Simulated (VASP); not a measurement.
Set up this calculation in VASP 6.6.1, as the native input.

```
Task                   : single point
Functional             : LDA
Potentials or basis    : VASP PAW LDA potentials, release 64 (V_sv, Ru_pv)
Cutoff                 : 500 eV
k mesh                 : 9 × 9 × 9
Occupations            : fermi-dirac, width 0.05 eV
Spin                   : collinear spin, antiferromagnetic start
Starting moments       : [0.8, -0.8] μB
Dipole correction      : no
Further INCAR settings : ALGO = Normal; EDIFF = 1e-06; NBANDS = 24
```

The structure of VRu lies in POSCAR:

```
VRu
1.0
    2.9900000000      0.0000000000      0.0000000000
    0.0000000000      2.9900000000      0.0000000000
    0.0000000000      0.0000000000      2.9900000000
V Ru
1 1
Direct
    0.5000000000      0.5000000000      0.5000000000
    0.0000000000      0.0000000000      0.0000000000
```

The input as run:

INCAR

```
ALGO = Normal
EDIFF = 1E-6
ENCUT = 500
GGA = CA
GGA_COMPAT = False
ISIF = 2
ISMEAR = -1
ISPIN = 2
LASPH = True
LCHARG = True
LELF = True
LMAXMIX = 4
LORBIT = 11
LREAL = False
LVHAR = True
LWAVE = False
MAGMOM = 0.8 -0.8
NBANDS = 24
NELM = 200
PREC = Accurate
SIGMA = 0.05
```

KPOINTS

```
k-points
0
Gamma
  9 9 9
```

Potentials or basis: VASP PAW LDA potentials, release 64 (V_sv, Ru_pv).

Command:

```bash
$ cat potpaw_LDA.64/V_sv/POTCAR potpaw_LDA.64/Ru_pv/POTCAR > POTCAR
$ mpirun -np 1 vasp_std > vasp.out
```

Results of the run:

```yaml
Pressure: -10.5 GPa
Net_moment: 0.01 μB per cell
Valence_electrons_inside_the_program's_atomic_spheres: V 11.63; Ru 12.73
```

Caveat: the cell stands under tension; an empty level that is flat over the whole mesh can mark a ghost state of the potentials, or a narrow d or f band; the moments typed at the start vanished in this run.

Wall time 29 s on 1 thread of Intel Xeon 8481C (shared host), peak memory 0.15 GiB.
